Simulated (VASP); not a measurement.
Input of a VASP 6.6.1 run:

File INCAR:

```
SYSTEM = ZrO2
  PREC = Accurate
  ENCUT = 600
  EDIFF = 1E-6
  ISMEAR = 0
  SIGMA = 0.024
  LREAL = .FALSE.
  LASPH = .TRUE.
  NELM = 120
  ALGO = Normal
  ISIF = 2
  LWAVE = .FALSE.
  LCHARG = .FALSE.
  GGA = PE
  NBANDS = 19
  GGA_COMPAT = .FALSE.
```

Contents of KPOINTS:

```
Automatic mesh
0
G
  9 9 9
  0 0 0
```

The input POSCAR:

```
ZrO2
1.0
    0.0000000000      2.5450727058      2.5450727058
    2.5450727058      0.0000000000      2.5450727058
    2.5450727058      2.5450727058      0.0000000000
Zr O
1 2
Direct
    0.0000000000      0.0000000000      0.0000000000
    0.7500000000      0.7500000000      0.7500000000
    0.2500000000      0.2500000000      0.2500000000
```

Potentials or basis: VASP PAW PBE potentials, release 64 (Zr_sv, O).

Launch:

```sh
$ cat potpaw_PBE.64/Zr_sv/POTCAR potpaw_PBE.64/O/POTCAR > POTCAR
$ mpirun -np 1 vasp_std > vasp.out
```

What does it give for the pressure?

3.8 GPa.

Estimate the band gap on the k mesh.

3.40 eV (least direct gap 3.88 eV).

Caveat: the cell stands under pressure; an odd mesh through Γ misses points on the zone boundary, where band edges can lie.

Time and hardware: the PBE single point behind this (3 atoms in its input) took 30 s of wall time on one MPI rank of Intel Xeon 8259CL. The host was shared with other jobs.
